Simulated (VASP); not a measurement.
# FeAgN2 (I-42d) in VASP: single point with PBE

Aim: the single point of FeAgN2 with PBE.

Everything below comes from runs of VASP 6.6.1. Logs are shortened: lines on timing, memory, paths and dates and some standing lists are left out, and cuts for length are marked.

## Step 1: The cell of the first run

The structure is tetragonal, space group I-42d (No. 122). The conventional cell has a = 4.640 Å, b = 4.640 Å, c = 9.257 Å, α = 90.00°, β = 90.00°, γ = 90.00°. Within 2.8 Å of Ag (site symmetry -4) lie 4 N at 2.11 Å. Within 2.5 Å of Fe (site symmetry -4) lie 4 N at 1.92 Å. N (site symmetry 2) has 2 Fe at 1.92 Å and 2 Ag at 2.11 Å within 2.5 Å.

## Step 2: Single point, PBE

INCAR reads:

```
SYSTEM = FeAgN2
ALGO = Normal
EDIFF = 1E-6
ENCUT = 600
GGA = PE
GGA_COMPAT = .FALSE.
ISIF = 2
ISMEAR = -1
LASPH = .TRUE.
LCHARG = .TRUE.
LELF = .TRUE.
LREAL = .FALSE.
LVHAR = .TRUE.
LWAVE = .FALSE.
NBANDS = 39
NELM = 120
PREC = Accurate
SIGMA = 0.1
```

KPOINTS reads:

```
k-points
0
G
  8 8 8
  0 0 0
```

POSCAR reads:

```
FeAgN2
1.0
    0.0000000000      4.6398630000      0.0000000000
    4.6398630000      0.0000000000      0.0000000000
    2.3199310000      2.3199310000     -4.6286410000
Ag Fe N
2 2 4
Direct
    0.0000000000      0.0000000000      0.0000000000
    0.7500000000      0.2500000000      0.5000000000
    0.5000000000      0.5000000000      0.0000000000
    0.2500000000      0.7500000000      0.5000000000
    0.3750000000      0.4107000000      0.7500000000
    0.5893000000      0.1250000000      0.2500000000
    0.8750000000      0.8393000000      0.7500000000
    0.1607000000      0.6250000000      0.2500000000
```

Potentials or basis: VASP PAW PBE potentials, release 64 (Ag, Fe, N).

Command:

```
$ cat potpaw_PBE.64/Ag/POTCAR potpaw_PBE.64/Fe/POTCAR potpaw_PBE.64/N/POTCAR > POTCAR
$ mpirun -np 1 vasp_std > vasp.out
```

OUTCAR:

```text
SYSTEM = FeAgN2
   EDIFF = 1E-6
   ENCUT = 600
   GGA = PE
   ISIF = 2
   ISMEAR = -1
   LASPH = .TRUE.
   LREAL = .FALSE.
   NELM = 120
   PREC = Accurate

 ion  position               nearest neighbor table
   1  0.000  0.000  0.000-   7 2.11   8 2.11   6 2.11   5 2.11   2 3.28   4 3.28   2 3.28   4 3.28
                             2 3.28   4 3.28   2 3.28   4 3.28   3 3.28   3 3.28   3 3.28   3 3.28
   2  0.750  0.250  0.500-   6 2.11   5 2.11   7 2.11   8 2.11   1 3.28   3 3.28   1 3.28   3 3.28
                             3 3.28   1 3.28   3 3.28   1 3.28   4 3.28   4 3.28   4 3.28   4 3.28
   3  0.500  0.500  0.000-   5 1.92   8 1.92   6 1.92   7 1.92   2 3.28   2 3.28   2 3.28   2 3.28
                             1 3.28   1 3.28   1 3.28   1 3.28
   4  0.250  0.750  0.500-   8 1.92   5 1.92   7 1.92   6 1.92   1 3.28   1 3.28   1 3.28   1 3.28
                             2 3.28   2 3.28   2 3.28   2 3.28
   5  0.375  0.411  0.750-   3 1.92   4 1.92   2 2.11   1 2.11
   6  0.589  0.125  0.250-   3 1.92   4 1.92   2 2.11   1 2.11
   7  0.875  0.839  0.750-   4 1.92   3 1.92   1 2.11   2 2.11
   8  0.161  0.625  0.250-   4 1.92   3 1.92   1 2.11   2 2.11

  LATTYP: Found a body centered tetragonal cell.
 ALAT       =     4.6398630000
 C/A-ratio  =     1.9951627882

  Lattice vectors:

 A1 = (  -2.3199310000,   2.3199320000,   4.6286410000)
 A2 = (   2.3199320000,  -2.3199310000,   4.6286410000)
 A3 = (   2.3199310000,   2.3199310000,  -4.6286410000)

Analysis of symmetry for initial positions (statically):
=====================================================================
 Subroutine PRICEL returns:
 Original cell was already a primitive cell.

 Routine SETGRP: Setting up the symmetry group for a
 body centered tetragonal supercell.

 Subroutine GETGRP returns: Found  8 space group operations
 (whereof  4 operations were pure point group operations)
 out of a pool of 16 trial point group operations.

The static configuration has the point symmetry S_4 .
 The point group associated with its full space group is D_2d.

Analysis of symmetry for dynamics (positions and initial velocities):
=====================================================================
 Subroutine PRICEL returns:
 Original cell was already a primitive cell.

 Routine SETGRP: Setting up the symmetry group for a
 body centered tetragonal supercell.

 Subroutine GETGRP returns: Found  8 space group operations
 (whereof  4 operations were pure point group operations)
 out of a pool of 16 trial point group operations.

The dynamic configuration has the point symmetry S_4 .
 The point group associated with its full space group is D_2d.

 Subroutine INISYM returns: Found  8 space group operations
 (whereof  4 operations are pure point group operations),
 and found     1 'primitive' translations

----------------------------------------------------------------------------------------

                                     Primitive cell

  volume of cell :      99.6469

  direct lattice vectors                    reciprocal lattice vectors
     0.000000000  4.639863000  0.000000000     0.000000000  0.215523605  0.108023044
     4.639863000  0.000000000  0.000000000     0.215523605  0.000000000  0.108023044
     2.319931000  2.319931000 -4.628641000     0.000000000  0.000000000 -0.216046135

  length of vectors
     4.639863000  4.639863000  5.673488979     0.241079660  0.241079660  0.216046135

  position of ions in fractional coordinates (direct lattice)
     0.000000000  0.000000000  0.000000000
     0.750000000  0.250000000  0.500000000
     0.500000000  0.500000000  0.000000000
     0.250000000  0.750000000  0.500000000
     0.375000000  0.410700000  0.750000000
     0.589300000  0.125000000  0.250000000
     0.875000000  0.839300000  0.750000000
     0.160700000  0.625000000  0.250000000

  ion indices of the primitive-cell ions
   primitive index   ion index
                 1           1
                 2           2
                 3           3
                 4           4
                 5           5
                 6           6
                 7           7
                 8           8

----------------------------------------------------------------------------------------

 KPOINTS: k-points

Automatic generation of k-mesh.
 Grid dimensions read from file:
 generate k-points for:    8    8    8

 Generating k-lattice:

  Cartesian coordinates                     Fractional coordinates (reciprocal lattice)
     0.000000000  0.026940451  0.013502881     0.125000000  0.000000000 -0.000000000
     0.026940451  0.000000000  0.013502881     0.000000000  0.125000000 -0.000000000
     0.000000000  0.000000000 -0.027005767     0.000000000  0.000000000  0.125000000

  Length of vectors
     0.030134957  0.030134957  0.027005767

  Shift w.r.t. Gamma in fractional coordinates (k-lattice)
     0.000000000  0.000000000  0.000000000

 Subroutine IBZKPT returns following result:
 ===========================================

 Found     59 irreducible k-points:

 Following reciprocal coordinates:
            Coordinates               Weight
  0.000000  0.000000  0.000000      1.000000
  0.125000  0.000000  0.000000      8.000000
  0.250000  0.000000  0.000000      8.000000
  0.375000  0.000000 -0.000000      8.000000
  0.500000  0.000000  0.000000      4.000000
  0.125000  0.125000  0.000000      8.000000
[... 16 lines left out ...]
  0.250000  0.000000  0.125000      4.000000
  0.375000  0.000000  0.125000      8.000000
 [... further k-points ...]
   k-points           NKPTS =     59   k-points in BZ     NKDIM =     59   number of bands    NBANDS=     39
   number of dos      NEDOS =    301   number of ions     NIONS =      8
   total plane-waves  NPLWV =  76800
   dimension x,y,z NGX =    40 NGY =   40 NGZ =   48
   dimension x,y,z NGXF=    80 NGYF=   80 NGZF=   96
   ions per type =               2   2   4
   NGX,Y,Z   is equivalent  to a cutoff of  14.33, 14.33, 14.07 a.u.
   NGXF,Y,Z  is equivalent  to a cutoff of  28.66, 28.66, 28.13 a.u.
 SYSTEM =  FeAgN2
   PREC   = accura    normal or accurate (medium, high low for compatibility)
   ISTART =      0    job   : 0-new  1-cont  2-samecut
   ICHARG =      2    charge: 1-file 2-atom 10-const
   ISPIN  =      1    spin polarized calculation?
   LNONCOLLINEAR =      F non collinear calculations
   LSORBIT =      F    spin-orbit coupling
   LASPH  =      T    aspherical Exc in radial PAW
   ENCUT  =  600.0 eV  44.10 Ry    6.64 a.u.   9.27  9.27 11.33*2*pi/ulx,y,z
   NELM   =    120;   NELMIN=  2; NELMDL= -5     # of ELM steps
   EDIFF  = 0.1E-05   stopping-criterion for ELM
   LREAL  =      F    real-space projection
   EDIFFG = 0.1E-04   stopping-criterion for IOM
   NSW    =      0    number of steps for IOM
   IBRION =     -1    ionic relax: 0-MD 1-quasi-New 2-CG
   NFREE  =      0    steps in history (QN), initial steepest desc. (CG)
   ISIF   =      2    stress and relaxation
   ISYM   =      2    0-nonsym 1-usesym 2-fastsym
   POTIM  = 0.5000    time-step for ionic-motion
   TEBEG  =    0.0;   TEEND  =   0.0 temperature during run
   PSTRESS=    0.0 pullay stress
   NELECT =      58.0000    total number of electrons
   NUPDOWN=      -1.0000    fix difference up-down
   EMIN   =  10.00;   EMAX   =-10.00  energy-range for DOS
   EFERMI =   0.00;   METHOD = LEGACY
   ISMEAR =    -1;   SIGMA  =   0.10  broadening in eV -4-tet -1-fermi 0-gaus
   EFERMI_NEDOS =   21; number of points for ismear=-14 and -15
   IALGO  =     38    algorithm
   IMIX   =      4    mixing-type and parameters
     AMIX     =   0.40;   BMIX     =  1.00
     AMIX_MAG =   1.60;   BMIX_MAG =  1.00
  volume/ion in A,a.u.               =      12.46        84.06
  Fermi-wavevector in a.u.,A,eV,Ry     =   1.366877  2.583024 25.420496  1.868354
  Thomas-Fermi vector in A             =   2.492979
   LORBIT       =      0    0 simple, 1 ext, 2 COOP (PROOUT), +10 PAW based schemes
   GGA     = PE    functional components
   LHFCALC =     F    Hartree Fock is set to
   AEXX    =    0.0000 exact exchange contribution
   IVDW    =     0    specifies the selected vdW correction
   LEPSILON=     F    determine dielectric tensor
   LRPA    =     F    only Hartree local field effects (RPA)
 non-spin polarized calculation
  energy-cutoff  :      600.00
  volume of cell :       99.65
 maximum number of plane-waves:      3371
 NGX is ok and might be reduce to    40

 number of electron      57.9999996 magnetization

 Free energy of the ion-electron system (eV)
  ---------------------------------------------------
  ext. energy  EPLUGINS =         0.00000000
  ---------------------------------------------------
  free energy    TOTEN  =       -49.64549284 eV

  energy without entropy =      -49.46484273  energy(sigma->0) =      -49.55516778

 E-fermi :   5.2428     XC(G=0): -11.3876

 val. band max:        5.2418961394   @ k =   0.2500   0.2500   0.1250
 cond. band min:       5.2455723701   @ k =  -0.1250   0.1250   0.0000
 fundamental gap:      0.0036762307
 Fermi energy:         5.2428174171

 k-point     1 :       0.0000    0.0000    0.0000
  band No.  band energies     occupation
      1     -10.2125      2.00000
      2      -8.9439      2.00000
      3      -8.9000      2.00000
      4      -8.9000      2.00000
      5      -1.3247      2.00000
      6      -1.0257      2.00000
[... 31 lines left out ...]
     38      11.6553      0.00000
     39      13.4256      0.00000

 k-point     2 :       0.1250    0.0000    0.0000
  band No.  band energies     occupation
      1     -10.1546      2.00000
      2      -8.9595      2.00000
      3      -8.9249      2.00000
      4      -8.9172      2.00000
      5      -1.2694      2.00000
      6      -1.0096      2.00000
[... 913 lines left out ...]
     38      12.3078      0.00000
     39      13.2080      0.00000

 k-point    24 :       0.3750    0.0000    0.1250
  band No.  band energies     occupation
      1      -9.8280      2.00000
      2      -9.1344      2.00000
      3      -9.0564      2.00000
      4      -8.9356      2.00000
      5      -1.0752      2.00000
      6      -0.9511      2.00000
[... 31 lines left out ...]
     38      12.4770      0.00000
     39      12.9298      0.00000

 [... further k-points ...]

------------------------ aborting loop because EDIFF is reached ----------------------------------------

  FORCE on cell =-STRESS in cart. coord.  units (eV):
  Direction    XX          YY          ZZ          XY          YZ          ZX
  --------------------------------------------------------------------------------------
  -------------------------------------------------------------------------------------
  Total       -3.9859006     -3.9859006     -7.7287931     -0.0000000     -0.0000008     -0.0000008
  in kB      -64.0874854    -64.0874854   -124.2677550     -0.0000000     -0.0000134     -0.0000134
  external PRESSURE =     -84.1475753 kB  Pullay stress =       0.0000000 kB

 VOLUME and BASIS-vectors are now :
 -----------------------------------------------------------------------------
  energy-cutoff  :      600.00
  volume of cell :       99.65
      direct lattice vectors                 reciprocal lattice vectors
     0.000000000  4.639863000  0.000000000     0.000000000  0.215523605  0.108023044
     4.639863000  0.000000000  0.000000000     0.215523605  0.000000000  0.108023044
     2.319931000  2.319931000 -4.628641000     0.000000000  0.000000000 -0.216046135

 POSITION                                       TOTAL-FORCE (eV/Angst)
 -----------------------------------------------------------------------------------
      0.00000      0.00000      0.00000        -0.000000     -0.000000      0.000000
      2.31993      4.63986     -2.31432         0.000000      0.000000      0.000000
      2.31993      2.31993      0.00000        -0.000000     -0.000000      0.000000
      4.63986      2.31993     -2.31432        -0.000000      0.000000      0.000000
      3.64554      3.47990     -3.47148         3.107610      0.000000      0.000000
      1.15997      3.31425     -1.15716         0.000000     -3.107610     -0.000000
      5.63419      5.79983     -3.47148        -3.107610      0.000000      0.000000
      3.47990      1.32561     -1.15716        -0.000000      3.107610      0.000000
 -----------------------------------------------------------------------------------
    total drift:                               -0.000013     -0.000013      0.000004

  FREE ENERGIE OF THE ION-ELECTRON SYSTEM (eV)
  ---------------------------------------------------
  free  energy   TOTEN  =       -49.6454928366 eV

  energy  without entropy=      -49.4648427284  energy(sigma->0) =      -49.55516778
```

Wall time 6.3 min (1 thread of Intel Xeon Platinum 8259CL at 2.50GHz (Skylake/Cascade Lake), shared host); peak memory 0.43 GiB.

What came out:

```
Free energy            : -49.6455 eV
Pressure               : -8.4 GPa
Largest force          : 3.108 eV/Å
Band gap on the k mesh : zero (bands 29 and 30 overlap by 0.88 eV)
```

Forces on the atoms (eV/Å):
```
Ag   0.000  0.000  0.000
Ag   0.000  0.000  0.000
Fe   0.000  0.000  0.000
Fe   0.000  0.000  0.000
N    3.108  0.000  0.000
N    0.000 -3.108  0.000
N   -3.108  0.000  0.000
N    0.000  3.108  0.000
```

Levels at points of the mesh, in eV from the Fermi level:
```
           k point  band 26  band 27  band 28  band 29  band 30  band 31  band 32  band 33
(0.00, 0.00, 0.00)    -1.60    -1.30    -0.91    -0.28    -0.28    -0.21     0.31     0.54
(0.50, 0.00, 0.00)    -0.80    -0.73    -0.38    -0.22     0.24     0.56     0.93     1.03
(0.50, 0.50, 0.00)    -1.35    -0.68    -0.68     0.10     0.10     1.12     1.12     1.46
(0.00, 0.00, 0.50)    -1.02    -0.73    -0.73    -0.38    -0.38     1.25     1.25     1.28
```

Caveat: the stress differs along the axes, from -12 to -6 GPa; the run has no spin polarisation; forces of over 1 eV/Å act on the atoms, so gaps and moduli don't describe the material at rest. Spin polarisation is off, so any magnetic state and its effect on volume and gap are missing.
